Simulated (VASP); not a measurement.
# Fe (Im-3m) in VASP: further runs, part 2 of 2

VASP 6.6.1. The steps go on from the part before.

**3. Single point, PBE, collinear spin, antiferromagnetic start**

This run uses another cell than the first one, of 10.88 Å³/atom.

INCAR reads:

```
SYSTEM = Fe
ALGO     = Normal         ! electronic algorithm
EDIFF    = 1E-6           ! SCF threshold, eV
ENCUT    = 600            ! plane-wave cutoff, eV
GGA      = PE             ! functional
GGA_COMPAT= .False.      
ISIF     = 2              ! what is computed and relaxed
ISMEAR   = -1             ! smearing method
ISPIN    = 2              ! spin polarisation
LASPH    = .True.         ! aspherical terms in the spheres
LCHARG   = .False.        ! write CHGCAR
LMAXMIX  = 4              ! l up to which the mixer works
LORBIT   = 11             ! projections on sites
LREAL    = .False.        ! projectors in reciprocal space
LWAVE    = .False.        ! write WAVECAR
MAGMOM   = 1.195 -1.195   ! initial moments
NBANDS   = 19             ! bands
NELM     = 200            ! most SCF steps
PREC     = Accurate       ! precision mode
SIGMA    = 0.05           ! smearing width, eV
```

KPOINTS reads:

```
k-points
0
Gamma
  18 18 18
  0 0 0
```

POSCAR reads:

```
Fe
1.0
    2.7915030892      0.0000000000      0.0000000000
    0.0000000000      2.7915030892      0.0000000000
    0.0000000000      0.0000000000      2.7915030892
Fe
2
Direct
    0.0000000000      0.0000000000      0.0000000000
    0.5000000000      0.5000000000      0.5000000000
```

Potentials or basis: VASP PAW PBE potentials, release 64 (Fe).

On the command line:

```sh
$ cat potpaw_PBE.64/Fe/POTCAR > POTCAR
$ mpirun -np 1 vasp_std > vasp.out
```

Run time: 3.5 min. Hardware: 1 thread of Oxide Virtual Turin-like, shared host; peak memory 0.23 GiB.

It converged, with:

```yaml
Free_energy: -15.6274 eV
Pressure: 0.0 GPa
Band_gap_on_the_k_mesh: zero (filled and empty bands overlap)
Net_moment: 0.00 μB per cell
Site_moments: Fe +1.26, -1.26 μB
Valence_electrons_inside_the_program's_atomic_spheres: Fe 7.36
```

Levels at points of the mesh, in eV from the Fermi level:
Spin up:
```tsv
k point	band 4	band 5	band 6	band 7	band 8	band 9	band 10	band 11	band 12	band 13
(0.00, 0.00, 0.00)	-1.81	-1.81	-1.81	0.07	0.08	1.05	1.05	1.05	10.21	10.21
(0.50, 0.00, 0.00)	-1.72	-1.72	-1.58	-0.89	-0.85	-0.85	0.07	0.44	1.88	17.74
(0.50, 0.50, 0.00)	-3.02	-0.67	-0.47	0.40	0.40	0.41	1.08	1.32	1.32	8.15
(0.50, 0.50, 0.50)	-2.62	-2.62	-2.62	-0.63	-0.63	1.13	1.13	9.10	9.10	9.10
```
Spin down:
```
           k point  band 5  band 6  band 7  band 8  band 9  band 10  band 11  band 12
(0.00, 0.00, 0.00)   -1.81   -1.81    0.07    0.08    1.05     1.05     1.05    10.21
(0.50, 0.00, 0.00)   -1.72   -1.58   -0.89   -0.85   -0.85     0.07     0.44     1.88
(0.50, 0.50, 0.00)   -0.67   -0.47    0.40    0.40    0.41     1.08     1.32     1.32
(0.50, 0.50, 0.50)   -2.62   -2.62   -0.63   -0.63    1.13     1.13     9.10     9.10
```

Caveat: the antiferromagnetic order is the one typed at the start, and another may lie lower.

**4. Single point, PBE, collinear spin, ferromagnetic start (10.88 Å³/atom)**

This run uses another cell than the first one, of 10.88 Å³/atom.

INCAR reads:

```
SYSTEM = Fe
  PREC = Accurate
  ENCUT = 600
  EDIFF = 1E-6
  ISMEAR = -1
  SIGMA = 0.05
  LREAL = .False.
  LASPH = .True.
  NELM = 200
  ALGO = Normal
  ISIF = 2
  LWAVE = .False.
  LCHARG = .False.
  ISPIN = 2
  MAGMOM = 2.138 2.138
  LORBIT = 11
  LMAXMIX = 4
  GGA = PE
  NBANDS = 19
  GGA_COMPAT = .False.
```

KPOINTS reads:

```
regular mesh
0
Gamma
  18 18 18
  0 0 0
```

POSCAR is that of step 3.

Potentials or basis: VASP PAW PBE potentials, release 64 (Fe).

On the command line:

```sh
$ cat potpaw_PBE.64/Fe/POTCAR > POTCAR
$ mpirun -np 1 vasp_std > vasp.out
```

OUTCAR:

```text
SYSTEM = Fe
   PREC = Accurate
   ENCUT = 600
   EDIFF = 1E-6
   ISMEAR = -1
   LREAL = .False.
   LASPH = .True.
   NELM = 200
   ISIF = 2
   ISPIN = 2
   LORBIT = 11
   GGA = PE

 ion  position               nearest neighbor table
   1  0.000  0.000  0.000-   2 2.42   2 2.42   2 2.42   2 2.42   2 2.42   2 2.42   2 2.42   2 2.42

   2  0.500  0.500  0.500-   1 2.42   1 2.42   1 2.42   1 2.42   1 2.42   1 2.42   1 2.42   1 2.42

  LATTYP: Found a simple cubic cell.
 ALAT       =     2.7915030892

  Lattice vectors:

 A1 = (   2.7915030892,   0.0000000000,   0.0000000000)
 A2 = (   0.0000000000,   2.7915030892,   0.0000000000)
 A3 = (   0.0000000000,   0.0000000000,   2.7915030892)

Analysis of symmetry for initial positions (statically):
=====================================================================
 Subroutine PRICEL returns following result:

  LATTYP: Found a body centered cubic cell.
 ALAT       =     2.7915030892
[... 12 lines left out ...]
 Subroutine GETGRP returns: Found 48 space group operations
 (whereof 48 operations were pure point group operations)
 out of a pool of 48 trial point group operations.

The static configuration has the point symmetry O_h .

Analysis of symmetry for dynamics (positions and initial velocities):
=====================================================================
 Subroutine PRICEL returns following result:

  LATTYP: Found a body centered cubic cell.
 ALAT       =     2.7915030892
[... 12 lines left out ...]
 Subroutine GETGRP returns: Found 48 space group operations
 (whereof 48 operations were pure point group operations)
 out of a pool of 48 trial point group operations.

The dynamic configuration has the point symmetry O_h .

Analysis of structural, dynamic, and magnetic symmetry:
=====================================================================
 Subroutine PRICEL returns following result:

  LATTYP: Found a body centered cubic cell.
 ALAT       =     2.7915030892
[... 12 lines left out ...]
 Subroutine GETGRP returns: Found 48 space group operations
 (whereof 48 operations were pure point group operations)
 out of a pool of 48 trial point group operations.

[... 142 lines left out ...]
  free energy    TOTEN  =       -16.46809300 eV

  energy without entropy =      -16.45272693  energy(sigma->0) =      -16.46040996

 E-fermi :   6.3014     XC(G=0): -13.3672

 val. band max:        6.3001980774   @ k =   0.2778   0.1111   0.0556
 cond. band min:       6.3021599447   @ k =   0.4444   0.0556   0.0556
 fundamental gap:      0.0019618673
 Fermi energy:         6.3014179368

 spin component 1

 k-point     1 :       0.0000    0.0000    0.0000
  band No.  band energies     occupation
      1      -2.4122      1.00000
      2       1.1720      1.00000
      3       1.1720      1.00000
      4       3.9045      1.00000
      5       3.9045      1.00000
      6       3.9045      1.00000
[... 517 lines left out ...]
     18      27.6293      0.00000
     19      28.1300      0.00000

 [... further k-points ...]

 spin component 2

 k-point     1 :       0.0000    0.0000    0.0000
  band No.  band energies     occupation
      1      -2.2317      1.00000
      2       2.9478      1.00000
      3       2.9479      1.00000
      4       5.7262      0.99999
      5       5.7263      0.99999
      6       5.7263      0.99999
[... 517 lines left out ...]
     18      27.9243      0.00000
     19      28.6433      0.00000

 [... further k-points ...]

------------------------ aborting loop because EDIFF is reached ----------------------------------------

  FORCE on cell =-STRESS in cart. coord.  units (eV):
  Direction    XX          YY          ZZ          XY          YZ          ZX
  --------------------------------------------------------------------------------------
  -------------------------------------------------------------------------------------
  Total        1.2157229      1.2157229      1.2157229     -0.0000000     -0.0000000     -0.0000000
  in kB       89.5428331     89.5428331     89.5428331     -0.0000000     -0.0000000     -0.0000000
  external PRESSURE =      89.5428331 kB  Pullay stress =       0.0000000 kB

 VOLUME and BASIS-vectors are now :
 -----------------------------------------------------------------------------
  energy-cutoff  :      600.00
  volume of cell :       21.75
      direct lattice vectors                 reciprocal lattice vectors
     2.791503089  0.000000000  0.000000000     0.358229946  0.000000000  0.000000000
     0.000000000  2.791503089  0.000000000     0.000000000  0.358229946  0.000000000
     0.000000000  0.000000000  2.791503089     0.000000000  0.000000000  0.358229946

 POSITION                                       TOTAL-FORCE (eV/Angst)
 -----------------------------------------------------------------------------------
      0.00000      0.00000      0.00000         0.000000     -0.000000      0.000000
      1.39575      1.39575      1.39575        -0.000000      0.000000     -0.000000
 -----------------------------------------------------------------------------------
    total drift:                                0.000000      0.000000     -0.000000

  FREE ENERGIE OF THE ION-ELECTRON SYSTEM (eV)
  ---------------------------------------------------
  free  energy   TOTEN  =       -16.4680929972 eV

  energy  without entropy=      -16.4527269307  energy(sigma->0) =      -16.46040996

 total charge

# of ion       s       p       d       tot
------------------------------------------
    1        0.507   0.582   6.273   7.363
    2        0.507   0.582   6.273   7.363
--------------------------------------------------
tot          1.014   1.164  12.547  14.725

 magnetization (x)

# of ion       s       p       d       tot
------------------------------------------
    1       -0.012  -0.054   2.171   2.104
    2       -0.012  -0.054   2.171   2.104
--------------------------------------------------
tot         -0.025  -0.109   4.342   4.209
```

stdout:

```text
POSCAR found type information on POSCAR Fe
 POSCAR found :  1 types and       2 ions
 scaLAPACK will be used
 LDA part: xc-table for (Slater+PW92), standard interpolation
 POSCAR, INCAR and KPOINTS ok, starting setup
 FFT: planning ... GRIDC
 FFT: planning ... GRID_SOFT
 FFT: planning ... GRID
 WAVECAR not read
 entering main loop
```

It took 2.6 min on 1 thread of Oxide Virtual Turin-like, shared host; peak memory 0.23 GiB.

Results:

- Free energy: -16.4681 eV
- Pressure: 9.0 GPa
- Net moment: 4.23 μB per cell
- Site moments: Fe +2.10 μB
- Valence electrons inside the program's atomic spheres: Fe 7.36

Caveat: the cell stands under pressure.

**5. Single point, PBE, non-collinear spin, typed start, spin-orbit coupling**

This run uses another cell than the first one, of 10.88 Å³/atom.

INCAR reads:

```
SYSTEM = Fe
  ALGO = Normal
  EDIFF = 1E-6
  ENCUT = 600
  GGA = PE
  GGA_COMPAT = .FALSE.
  ISIF = 2
  ISMEAR = -1
  LASPH = .TRUE.
  LCHARG = .TRUE.
  LMAXMIX = 4
  LORBIT = 11
  LORBMOM = .TRUE.
  LREAL = .FALSE.
  LSORBIT = .TRUE.
  LVHAR = .TRUE.
  LWAVE = .FALSE.
  MAGMOM = 0 0 2.138 0 0 2.138
  NBANDS = 28
  NELM = 200
  PREC = Accurate
  SIGMA = 0.05
```

KPOINTS reads:

```
k-points
0
G
  11 11 11
  0 0 0
```

POSCAR is that of step 4.

On the command line:

```sh
$ cat potpaw_PBE.64/Fe/POTCAR > POTCAR
$ mpirun -np 1 vasp_ncl > vasp.out
```

Wall time 8.3 min (1 thread of Oxide Virtual Turin-like, shared host); peak memory 0.3 GiB.

The run converged. Its results:

```
Free energy                                           : -16.4762 eV
Pressure                                              : 9.5 GPa
Net moment                                            : 4.28 μB per cell
Valence electrons inside the program's atomic spheres : Fe 7.36
```

Moments on the atoms (μB; x, y, z):
```
Fe  0.00 0.00 2.13
Fe  0.00 0.00 2.13
```

Caveat: the cell stands under pressure.

**6. The runs side by side**

| spin | cell | k mesh | gap on the mesh (eV) | pressure (GPa) | moment (μB) |
| --- | --- | --- | --- | --- | --- |
| collinear, ferromagnetic start | a = 2.754 Å, 2 atoms | 18 × 18 × 18 | none | 19.6 | 4.12 |
| collinear, antiferromagnetic start | a = 2.792 Å, 2 atoms | 18 × 18 × 18 | none | 0.0 | 0.00 |
| collinear, ferromagnetic start | a = 2.792 Å, 2 atoms | 18 × 18 × 18 | none | 9.0 | 4.23 |
| non-collinear, typed start, SOC | a = 2.792 Å, 2 atoms | 11 × 11 × 11 | - | 9.5 | 4.28 |

Alike in all rows: task single point; level PBE; potentials or basis VASP PAW PBE potentials, release 64 (Fe); cutoff (eV) 600; smearing fermi-dirac 0.05 eV.

Caveats: the cell stands under pressure (at least some runs); the antiferromagnetic order is the one typed at the start, and another may lie lower (at least some runs).

Total energies depend on the potentials used, so only differences within one code and one set of settings carry meaning.
